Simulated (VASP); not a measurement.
# Si (C2/m) in VASP: a series of runs

The runs below take Si through single point, with PBE.

Program: VASP 6.6.1. These are calculated values, not measurements. Logs are shortened: lines on timing, memory, paths and dates and some standing lists are left out, and cuts for length are marked.

## (1) The cell of the first run

It takes space group C2/m (No. 12, monoclinic). The conventional cell has a = 14.470 Å, b = 3.712 Å, c = 6.369 Å, α = 90.00°, β = 97.13°, γ = 90.00°. Si (site symmetry m) has 4 Si at 2.33 to 2.42 Å within 3.1 Å. Within 3.1 Å of Si (site symmetry m) lie 4 Si at 2.33 to 2.52 Å. Within 3.0 Å of Si (site symmetry m) lie 4 Si at 2.31 to 2.42 Å. Si (site symmetry m) has 4 Si at 2.29 to 2.52 Å within 3.0 Å.

## (2) Single point, PBE (strain +0.0400 x Voigt [1, -1, 0, 0, 0, 0])

File INCAR:

```
PREC     = Accurate       # precision mode
ENCUT    = 520            # plane-wave cutoff, eV
EDIFF    = 1E-6           # SCF threshold, eV
ISMEAR   = 0              # smearing method
SIGMA    = 0.03           # smearing width, eV
LREAL    = F              # projectors in reciprocal space
LASPH    = T              # aspherical terms in the spheres
NELM     = 100            # most SCF steps
ALGO     = Normal         # electronic algorithm
ISIF     = 2              # what is computed and relaxed
LWAVE    = F              # write WAVECAR
LCHARG   = F              # write CHGCAR
GGA      = PE             # functional
NBANDS   = 26             # bands
```

File KPOINTS:

```
regular mesh
0
Gamma
  10 10 6
```

File POSCAR:

```
Si
1.0
    7.2349098260     -1.8561808184     -0.0049619774
    7.2349098260      1.8561808184     -0.0049619774
   -0.7861949000      0.0000000000      6.3198892699
Si
8
Direct
    0.0556626766      0.0556626766      0.8741223998
    0.9443373234      0.9443373234      0.1258776002
    0.5592316403      0.5592316403      0.6536355466
    0.4407683597      0.4407683597      0.3463644534
    0.2128941927      0.2128941927      0.0570665815
    0.7871058073      0.7871058073      0.9429334185
    0.7270271396      0.7270271396      0.5856010939
    0.2729728604      0.2729728604      0.4143989061
```

Potentials or basis: VASP PAW PBE potentials, release 64 (Si).

Run with:

```console
$ cat potpaw_PBE.64/Si/POTCAR > POTCAR
$ mpirun -np 1 vasp_std > vasp.out
```

OUTCAR:

```text
PREC = Accurate
   ENCUT = 520
   EDIFF = 1E-6
   ISMEAR = 0
   LREAL = F
   LASPH = T
   NELM = 100
   ISIF = 2
   GGA = PE

 ion  position               nearest neighbor table
   1  0.056  0.056  0.874-   3 2.33   3 2.33   2 2.41   5 2.42
   2  0.944  0.944  0.126-   4 2.33   4 2.33   1 2.41   6 2.42
   3  0.559  0.559  0.654-   1 2.33   1 2.33   4 2.44   7 2.52
   4  0.441  0.441  0.346-   2 2.33   2 2.33   3 2.44   8 2.52
   5  0.213  0.213  0.057-   6 2.31   6 2.31   8 2.33   1 2.42
   6  0.787  0.787  0.943-   5 2.31   5 2.31   7 2.33   2 2.42
   7  0.727  0.727  0.586-   8 2.29   8 2.29   6 2.33   3 2.52
   8  0.273  0.273  0.414-   7 2.29   7 2.29   5 2.33   4 2.52

  LATTYP: Found a base centered monoclinic cell.
 ALAT       =    14.4698230551
 B/A-ratio  =     0.2565588828
 C/A-ratio  =     0.4401299773
 COS(beta)  =    -0.1241291299

  Lattice vectors:

 A1 = (   7.2349098260,  -1.8561808184,  -0.0049619774)
 A2 = (   7.2349098260,   1.8561808184,  -0.0049619774)
 A3 = (  -0.7861949000,   0.0000000000,   6.3198892699)

Analysis of symmetry for initial positions (statically):
=====================================================================
 Subroutine PRICEL returns:
 Original cell was already a primitive cell.

 Routine SETGRP: Setting up the symmetry group for a
 base centered monoclinic supercell.

 Subroutine GETGRP returns: Found  4 space group operations
 (whereof  4 operations were pure point group operations)
 out of a pool of  4 trial point group operations.

The static configuration has the point symmetry C_2h.

Analysis of symmetry for dynamics (positions and initial velocities):
=====================================================================
 Subroutine PRICEL returns:
 Original cell was already a primitive cell.

 Routine SETGRP: Setting up the symmetry group for a
 base centered monoclinic supercell.

 Subroutine GETGRP returns: Found  4 space group operations
 (whereof  4 operations were pure point group operations)
 out of a pool of  4 trial point group operations.

The dynamic configuration has the point symmetry C_2h.

 Subroutine INISYM returns: Found  4 space group operations
 (whereof  4 operations are pure point group operations),
 and found     1 'primitive' translations

----------------------------------------------------------------------------------------

                                     Primitive cell

  volume of cell :     169.7289

  direct lattice vectors                    reciprocal lattice vectors
     7.234909826 -1.856180818 -0.004961977     0.069115258 -0.269370309  0.008597946
     7.234909826  1.856180818 -0.004961977     0.069115258  0.269370309  0.008597946
    -0.786194900  0.000000000  6.319889270     0.000108530  0.000000000  0.158244122

  length of vectors
     7.469227004  7.469227004  6.368602893     0.278228695  0.278228695  0.158244159

  position of ions in fractional coordinates (direct lattice)
     0.055662677  0.055662677  0.874122400
     0.944337323  0.944337323  0.125877600
     0.559231640  0.559231640  0.653635547
     0.440768360  0.440768360  0.346364453
     0.212894193  0.212894193  0.057066582
     0.787105807  0.787105807  0.942933418
     0.727027140  0.727027140  0.585601094
     0.272972860  0.272972860  0.414398906

  ion indices of the primitive-cell ions
   primitive index   ion index
                 1           1
                 2           2
                 3           3
                 4           4
                 5           5
                 6           6
                 7           7
                 8           8

----------------------------------------------------------------------------------------

 KPOINTS: regular mesh

Automatic generation of k-mesh.
 Grid dimensions read from file:
 generate k-points for:   10   10    6

 Generating k-lattice:

  Cartesian coordinates                     Fractional coordinates (reciprocal lattice)
     0.006911526 -0.026937031  0.000859795     0.100000000 -0.000000000  0.000000000
     0.006911526  0.026937031  0.000859795    -0.000000000  0.100000000  0.000000000
     0.000018088  0.000000000  0.026374020     0.000000000  0.000000000  0.166666667

  Length of vectors
     0.027822870  0.027822870  0.026374026

  Shift w.r.t. Gamma in fractional coordinates (k-lattice)
     0.000000000  0.000000000  0.000000000

 Subroutine IBZKPT returns following result:
 ===========================================

 Found    172 irreducible k-points:

 Following reciprocal coordinates:
            Coordinates               Weight
  0.000000  0.000000  0.000000      1.000000
  0.100000  0.000000 -0.000000      4.000000
  0.200000  0.000000 -0.000000      4.000000
  0.300000  0.000000 -0.000000      4.000000
  0.400000  0.000000 -0.000000      4.000000
  0.500000  0.000000 -0.000000      2.000000
[... 16 lines left out ...]
  0.300000  0.300000 -0.000000      2.000000
  0.400000  0.300000 -0.000000      4.000000
 [... further k-points ...]
   k-points           NKPTS =    172   k-points in BZ     NKDIM =    172   number of bands    NBANDS=     26
   number of dos      NEDOS =    301   number of ions     NIONS =      8
   total plane-waves  NPLWV = 150528
   dimension x,y,z NGX =    56 NGY =   56 NGZ =   48
   dimension x,y,z NGXF=   112 NGYF=  112 NGZF=   96
   ions per type =               8
   NGX,Y,Z   is equivalent  to a cutoff of  12.46, 12.46, 12.53 a.u.
   NGXF,Y,Z  is equivalent  to a cutoff of  24.93, 24.93, 25.06 a.u.
 SYSTEM =  unknown system
   PREC   = accura    normal or accurate (medium, high low for compatibility)
   ISTART =      0    job   : 0-new  1-cont  2-samecut
   ICHARG =      2    charge: 1-file 2-atom 10-const
   ISPIN  =      1    spin polarized calculation?
   LNONCOLLINEAR =      F non collinear calculations
   LSORBIT =      F    spin-orbit coupling
   LASPH  =      T    aspherical Exc in radial PAW
   ENCUT  =  520.0 eV  38.22 Ry    6.18 a.u.  13.89 13.89 11.84*2*pi/ulx,y,z
   NELM   =    100;   NELMIN=  2; NELMDL= -5     # of ELM steps
   EDIFF  = 0.1E-05   stopping-criterion for ELM
   LREAL  =      F    real-space projection
   EDIFFG = 0.1E-04   stopping-criterion for IOM
   NSW    =      0    number of steps for IOM
   IBRION =     -1    ionic relax: 0-MD 1-quasi-New 2-CG
   NFREE  =      0    steps in history (QN), initial steepest desc. (CG)
   ISIF   =      2    stress and relaxation
   ISYM   =      2    0-nonsym 1-usesym 2-fastsym
   POTIM  = 0.5000    time-step for ionic-motion
   TEBEG  =    0.0;   TEEND  =   0.0 temperature during run
   PSTRESS=    0.0 pullay stress
   NELECT =      32.0000    total number of electrons
   NUPDOWN=      -1.0000    fix difference up-down
   EMIN   =  10.00;   EMAX   =-10.00  energy-range for DOS
   EFERMI =   0.00;   METHOD = LEGACY
   ISMEAR =     0;   SIGMA  =   0.03  broadening in eV -4-tet -1-fermi 0-gaus
   EFERMI_NEDOS =   21; number of points for ismear=-14 and -15
   IALGO  =     38    algorithm
   IMIX   =      4    mixing-type and parameters
     AMIX     =   0.40;   BMIX     =  1.00
     AMIX_MAG =   1.60;   BMIX_MAG =  1.00
  volume/ion in A,a.u.               =      21.22       143.17
  Fermi-wavevector in a.u.,A,eV,Ry     =   0.938728  1.773938 11.989581  0.881209
  Thomas-Fermi vector in A             =   2.065968
   LORBIT       =      0    0 simple, 1 ext, 2 COOP (PROOUT), +10 PAW based schemes
   GGA     = PE    functional components
   LHFCALC =     F    Hartree Fock is set to
   AEXX    =    0.0000 exact exchange contribution
   IVDW    =     0    specifies the selected vdW correction
   LEPSILON=     F    determine dielectric tensor
   LRPA    =     F    only Hartree local field effects (RPA)
 non-spin polarized calculation
 Gauss-broadening in eV      SIGMA  =   0.03
  energy-cutoff  :      520.00
  volume of cell :      169.73
 maximum number of plane-waves:      4596
   NGX = 27   NGY = 27   NGZ = 23

 number of electron      32.0000000 magnetization

 Free energy of the ion-electron system (eV)
  ---------------------------------------------------
  ext. energy  EPLUGINS =         0.00000000
  ---------------------------------------------------
  free energy    TOTEN  =       -42.55711007 eV

  energy without entropy =      -42.55711007  energy(sigma->0) =      -42.55711007

 E-fermi :   5.5112     XC(G=0):  -9.0923

 val. band max:        5.3960615197   @ k =   0.0000   0.0000   0.0000
 cond. band min:       6.0299365772   @ k =  -0.3000   0.2000   0.3333
 fundamental gap:      0.6338750575
 Fermi energy:         5.5112129998

 k-point     1 :       0.0000    0.0000    0.0000
  band No.  band energies     occupation
      1      -6.6427      2.00000
      2      -4.7348      2.00000
      3      -4.3690      2.00000
      4      -3.6717      2.00000
      5      -1.7449      2.00000
      6      -1.3395      2.00000
[... 18 lines left out ...]
     25       9.1339      0.00000
     26       9.4440      0.00000

 k-point     2 :       0.1000    0.0000   -0.0000
  band No.  band energies     occupation
      1      -6.5418      2.00000
      2      -4.7006      2.00000
      3      -4.2149      2.00000
      4      -3.5794      2.00000
      5      -1.7905      2.00000
      6      -1.2941      2.00000
[... 18 lines left out ...]
     25       9.3461      0.00000
     26       9.7709      0.00000

 k-point     3 :       0.2000    0.0000   -0.0000
  band No.  band energies     occupation
      1      -6.2414      2.00000
      2      -4.5439      2.00000
      3      -3.8134      2.00000
      4      -3.3143      2.00000
      5      -1.9746      2.00000
      6      -1.2502      2.00000
[... 572 lines left out ...]
 k-point    23 :       0.3000    0.3000   -0.0000
  band No.  band energies     occupation
      1      -6.4627      2.00000
      2      -5.4863      2.00000
      3      -3.8168      2.00000
      4      -3.3934      2.00000
      5      -2.2637      2.00000
      6      -1.0981      2.00000
[... 18 lines left out ...]
     25       9.2276      0.00000
     26       9.2926      0.00000

 k-point    24 :       0.4000    0.3000   -0.0000
  band No.  band energies     occupation
      1      -6.3089      2.00000
      2      -5.5139      2.00000
      3      -3.6761      2.00000
      4      -3.2144      2.00000
      5      -2.3409      2.00000
      6      -1.0870      2.00000
[... 18 lines left out ...]
     25       9.1807      0.00000
     26       9.4070      0.00000

 [... further k-points ...]

------------------------ aborting loop because EDIFF is reached ----------------------------------------

  FORCE on cell =-STRESS in cart. coord.  units (eV):
  Direction    XX          YY          ZZ          XY          YZ          ZX
  --------------------------------------------------------------------------------------
  -------------------------------------------------------------------------------------
  Total       -6.3259430      8.0667506      0.3343089      0.0000000      0.0000000     -1.2739012
  in kB      -59.7145337     76.1471051      3.1557512      0.0000000      0.0000000    -12.0251504
  external PRESSURE =       6.5294409 kB  Pullay stress =       0.0000000 kB

 VOLUME and BASIS-vectors are now :
 -----------------------------------------------------------------------------
  energy-cutoff  :      520.00
  volume of cell :      169.73
      direct lattice vectors                 reciprocal lattice vectors
     7.234909826 -1.856180818 -0.004961977     0.069115258 -0.269370309  0.008597946
     7.234909826  1.856180818 -0.004961977     0.069115258  0.269370309  0.008597946
    -0.786194900  0.000000000  6.319889270     0.000108530  0.000000000  0.158244122

 POSITION                                       TOTAL-FORCE (eV/Angst)
 -----------------------------------------------------------------------------------
      0.11820      0.00000      5.52380         0.148496      0.000000      0.704800
     13.56543      0.00000      0.78616        -0.148496      0.000000     -0.704800
      7.57810      0.00000      4.12535         0.354043      0.000000     -0.516460
      6.10553      0.00000      2.18461        -0.354043      0.000000      0.516460
      3.03568      0.00000      0.35854        -0.400714      0.000000      0.097402
     10.64795      0.00000      5.95142         0.400714      0.000000     -0.097402
     10.05955      0.00000      3.69372        -0.470132      0.000000      0.392307
      3.62407      0.00000      2.61625         0.470132      0.000000     -0.392307
 -----------------------------------------------------------------------------------
    total drift:                                0.000000     -0.000000      0.000000

  FREE ENERGIE OF THE ION-ELECTRON SYSTEM (eV)
  ---------------------------------------------------
  free  energy   TOTEN  =       -42.5571100698 eV

  energy  without entropy=      -42.5571100698  energy(sigma->0) =      -42.55711007
```

Wall time 22 min (1 thread of Intel Xeon Platinum 8375C at 2.90GHz (Ice Lake), shared host); peak memory 0.7 GiB.

Results:

| Item | Value |
| --- | --- |
| Free energy | -42.5571 eV |
| Pressure | 0.7 GPa |
| Largest force | 0.720 eV/Å |
| Band gap on the k mesh | 0.63 eV (least direct gap 0.94 eV) |

Forces in eV/Å, atoms in the order of the input:
```
Si   0.148  0.000  0.705
Si  -0.148  0.000 -0.705
Si   0.354  0.000 -0.516
Si  -0.354  0.000  0.516
Si  -0.401  0.000  0.097
Si   0.401  0.000 -0.097
Si  -0.470  0.000  0.392
Si   0.470  0.000 -0.392
```

Caveat: the cell differs from its parent crystal (strain +0.0400 x Voigt [1, -1, 0, 0, 0, 0]); the stress differs along the axes, from -6 to 8 GPa. A k mesh can miss the band edges.

## (3) Single point, PBE (strain +0.0350 x Voigt [1, -1, 0, 0, 0, 0])

File INCAR:

```
SYSTEM = Si
  PREC = Accurate
  ENCUT = 520
  EDIFF = 1E-6
  ISMEAR = 0
  SIGMA = 0.03
  LREAL = .FALSE.
  LASPH = .TRUE.
  NELM = 100
  ALGO = Normal
  ISIF = 2
  LWAVE = .FALSE.
  LCHARG = .FALSE.
  GGA = PE
  NBANDS = 26
```

File KPOINTS:

```
Automatic mesh
0
G
  10 10 6
  0 0 0
```

POSCAR: that of step 2 with these lines changed.

```diff
@@ -2,5 +2,5 @@
 1.0
-    7.2349098260     -1.8561808184     -0.0049619774
-    7.2349098260      1.8561808184     -0.0049619774
-   -0.7861949000      0.0000000000      6.3198892699
+    7.2001266057     -1.8658484268     -0.0049619774
+    7.2001266057      1.8658484268     -0.0049619774
+   -0.7824151168      0.0000000000      6.3198892699
 Si
```

Potentials or basis: VASP PAW PBE potentials, release 64 (Si).

Run with:

```console
$ cat potpaw_PBE.64/Si/POTCAR > POTCAR
$ mpirun -np 1 vasp_std > vasp.out
```

It took 24 min on 1 thread of Intel Xeon Platinum 8375C at 2.90GHz (Ice Lake), shared host; peak memory 0.71 GiB.

Results (log left out):

| Quantity | Value |
| --- | --- |
| Free energy | -42.6249 eV |
| Pressure | 0.5 GPa |
| Largest force | 0.633 eV/Å |
| Band gap on the k mesh | 0.62 eV (least direct gap 0.97 eV) |

Forces on the atoms (eV/Å):
```
Si   0.134  0.000  0.619
Si  -0.134  0.000 -0.619
Si   0.319  0.000 -0.448
Si  -0.319  0.000  0.448
Si  -0.354  0.000  0.081
Si   0.354  0.000 -0.081
Si  -0.419  0.000  0.340
Si   0.419  0.000 -0.340
```

Stress tensor (GPa, compression positive):
```
-5.31  0.00 -1.05
 0.00  6.57  0.00
-1.05  0.00  0.23
```

Levels at points of the mesh, in eV from the valence-band top:
```
           k point  band 13  band 14  band 15  band 16  band 17  band 18  band 19  band 20
(0.00, 0.00, 0.00)    -0.75    -0.58    -0.17     0.00     0.97     1.09     1.84     2.02
(0.50, 0.00, 0.00)    -2.89    -2.72    -2.21    -1.83     0.81     1.46     1.77     2.45
(0.50, 0.50, 0.00)    -1.21    -0.87    -0.41    -0.21     0.88     0.99     2.37     2.61
(0.00, 0.00, 0.50)    -1.26    -1.22    -1.14    -0.78     1.25     1.38     1.96     2.11
(0.50, 0.00, 0.50)    -2.25    -1.88    -1.72    -1.49     0.93     1.20     1.64     1.77
(0.50, 0.50, 0.50)    -1.88    -1.42    -0.94    -0.58     0.62     1.24     1.75     2.29
```

Caveat: the cell differs from its parent crystal (strain +0.0350 x Voigt [1, -1, 0, 0, 0, 0]); the stress differs along the axes, from -5 to 7 GPa. A k mesh can miss the band edges.

## (4) Single point, PBE (strain +0.0300 x Voigt [1, -1, 0, 0, 0, 0])

File INCAR:

```
SYSTEM = Si
  ALGO = Normal
  EDIFF = 1E-6
  ENCUT = 520
  GGA = PE
  ISIF = 2
  ISMEAR = 0
  LASPH = .TRUE.
  LCHARG = .FALSE.
  LREAL = .FALSE.
  LWAVE = .FALSE.
  NBANDS = 26
  NELM = 100
  PREC = Accurate
  SIGMA = 0.03
```

File KPOINTS:

```
k-points
0
G
  10 10 6
  0 0 0
```

POSCAR: that of step 3 with these lines changed.

```diff
@@ -2,5 +2,5 @@
 1.0
-    7.2001266057     -1.8658484268     -0.0049619774
-    7.2001266057      1.8658484268     -0.0049619774
-   -0.7824151168      0.0000000000      6.3198892699
+    7.1653433854     -1.8755160352     -0.0049619774
+    7.1653433854      1.8755160352     -0.0049619774
+   -0.7786353336      0.0000000000      6.3198892699
 Si
```

Run with:

```console
$ cat potpaw_PBE.64/Si/POTCAR > POTCAR
$ mpirun -np 1 vasp_std > vasp.out
```

It took 20 min on 1 thread of Intel Xeon Platinum 8375C at 2.90GHz (Ice Lake), shared host; peak memory 0.71 GiB.

Results (log left out):

```
Free energy            : -42.6836 eV
Pressure               : 0.4 GPa
Largest force          : 0.546 eV/Å
Band gap on the k mesh : 0.58 eV (least direct gap 0.93 eV)
```

Forces on the atoms (eV/Å):
```
Si   0.119  0.000  0.533
Si  -0.119  0.000 -0.533
Si   0.281  0.000 -0.381
Si  -0.281  0.000  0.381
Si  -0.306  0.000  0.066
Si   0.306  0.000 -0.066
Si  -0.365  0.000  0.289
Si   0.365  0.000 -0.289
```

Stress tensor (GPa, compression positive):
```
-4.62  0.00 -0.90
 0.00  5.55  0.00
-0.90  0.00  0.16
```

Levels at points of the mesh, in eV from the valence-band top:
```tsv
k point	band 12	band 13	band 14	band 15	band 16	band 17	band 18	band 19	band 20	band 21
(0.00, 0.00, 0.00)	-1.05	-0.74	-0.62	-0.20	0.00	0.93	1.15	1.80	2.04	2.63
(0.50, 0.00, 0.00)	-3.17	-2.89	-2.72	-2.21	-1.83	0.82	1.47	1.79	2.48	2.81
(0.50, 0.50, 0.00)	-1.67	-1.24	-0.90	-0.46	-0.24	0.81	1.02	2.36	2.56	2.61
(0.00, 0.00, 0.50)	-1.81	-1.26	-1.18	-1.18	-0.81	1.21	1.38	1.93	2.18	2.52
(0.50, 0.00, 0.50)	-3.05	-2.23	-1.88	-1.72	-1.48	0.94	1.22	1.63	1.77	2.32
(0.50, 0.50, 0.50)	-1.95	-1.93	-1.43	-0.97	-0.61	0.58	1.25	1.69	2.30	2.95
```

Caveat: the cell differs from its parent crystal (strain +0.0300 x Voigt [1, -1, 0, 0, 0, 0]); the stress differs along the axes, from -5 to 6 GPa.

## (5) The runs side by side

| cell | gap on the mesh (eV) | pressure (GPa) | largest force (eV/Å) |
| --- | --- | --- | --- |
| a = 7.469, b = 7.469, c = 6.369 Å, angles 96.9, 96.9, 28.8°, 8 atoms | 0.63 | 0.7 | 0.72 |
| a = 7.438, b = 7.438, c = 6.368 Å, angles 96.9, 96.9, 29.1°, 8 atoms | 0.62 | 0.5 | 0.63 |
| a = 7.407, b = 7.407, c = 6.368 Å, angles 96.8, 96.8, 29.3°, 8 atoms | 0.58 | 0.4 | 0.55 |

Alike in all rows: task single point; level PBE; potentials or basis VASP PAW PBE potentials, release 64 (Si); no spin polarisation; k mesh 10 × 10 × 6; cutoff (eV) 520; smearing gaussian 0.03 eV.

Caveats: the stress differs along the axes, from -6 to 8 GPa (at least some runs); the stress differs along the axes, from -5 to 7 GPa (at least some runs); the stress differs along the axes, from -5 to 6 GPa (at least some runs).

Absolute energies hang on the potentials; compare differences alone.
